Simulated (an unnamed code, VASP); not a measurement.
Fe3Ge in VASP and in the unnamed code

INCAR

```
  PREC = Accurate
  ENCUT = 520
  EDIFF = 1E-7
  ISMEAR = -1
  SIGMA = 0.05
  LREAL = F
  LASPH = T
  NELM = 150
  ALGO = Fast
  ISIF = 2
  LWAVE = F
  LCHARG = F
  ISPIN = 2
  MAGMOM = 0 3 3 3
  LORBIT = 11
  LMAXMIX = 4
  GGA = PS
  NBANDS = 31
```

The input KPOINTS:

```
Automatic mesh
0
Gamma
  7 7 7
```

POSCAR

```
Fe3Ge
1.0
    3.6110282322      0.0000000000      0.0000000000
    0.0000000000      3.6110282322      0.0000000000
    0.0000000000      0.0000000000      3.6110282322
Ge Fe
1 3
Direct
    0.0000000000      0.0000000000      0.0000000000
    0.5000000000      0.0000000000      0.5000000000
    0.5000000000      0.5000000000      0.0000000000
    0.0000000000      0.5000000000      0.5000000000
```

The input input.yaml:

```yaml
crystal:
  lattice:
    - [3.6110282322, 0.0, 0.0]
    - [0.0, 3.6110282322, 0.0]
    - [0.0, 0.0, 3.6110282322]
  atoms:
    - { symbol: Ge, position: [0.0, 0.0, 0.0] }
    - { symbol: Fe, position: [0.5, 0.0, 0.5], spin: 3.0 }
    - { symbol: Fe, position: [0.5, 0.5, 0.0], spin: 3.0 }
    - { symbol: Fe, position: [0.0, 0.5, 0.5], spin: 3.0 }
hamiltonian:
  xc: pbesol
  pseudopotentials: { kind: paw }
magnetization:
  spin_polarized: true
kpoints:
  mp_grid: { grid: [7, 7, 7] }
scf:
  occupations: { method: fermi_dirac, width: 0.05 }
output:
  forces: true
  stress: true
  eigenvalues: true
```

Alike in both runs: task single point; functional PBEsol; k mesh 7 × 7 × 7; occupations fermi-dirac, width 0.05 eV; collinear spin.

|  | VASP | unnamed code |
| --- | --- | --- |
| version | VASP 6.6.1 | unnamed code |
| potentials or method | VASP PAW PBE potentials, release 64 (Ge_d, Fe) | unnamed-code PAW |
| plane-wave cutoff (eV) | 520 | 420 |
| valence electrons in the cell | 38 | 62 |

|  | VASP | unnamed code | unnamed code less VASP |
| --- | --- | --- | --- |
| gap on the k mesh at the Fermi level (eV) | none | none | - |
| pressure (GPa) | -4.5 | -4.7 | -0.22 |
| net moment per atom (μB) | 1.57 | 1.57 | 0.000 |
| size of the moment on the site where the two differ most (μB) | 0.14 | 0.11 | -0.026 |

VASP's potentials were made for PBE, not for PBEsol. Site moments also hang on the region over which each program counts them. A gap of «none» marks a metal or a gap that the smearing closes. VASP's potentials hold 38 valence electrons a cell and the unnamed code's 62, so a difference there can come from the potentials and not from the codes.

Cost of the runs:

|  | VASP | unnamed code |
| --- | --- | --- |
| wall time | not given | 4.9 s |
| run on | 1 core | 2 threads |
| processor | AMD EPYC 7R43 (Zen 3) | Arm Neoverse V1 |
| launch command | `mpirun -np 1 vasp_std > vasp.out` | `dft run input.yaml --threads 2 --pin off --max-ram 5632MiB --backend cpu --events-out ev --progress --plain --runs-dir out` |

Each run was timed once on a shared host, so it is rough. A run may also have computed things that aren't shown. The unnamed code was a development build. These times show the scale of the cost.
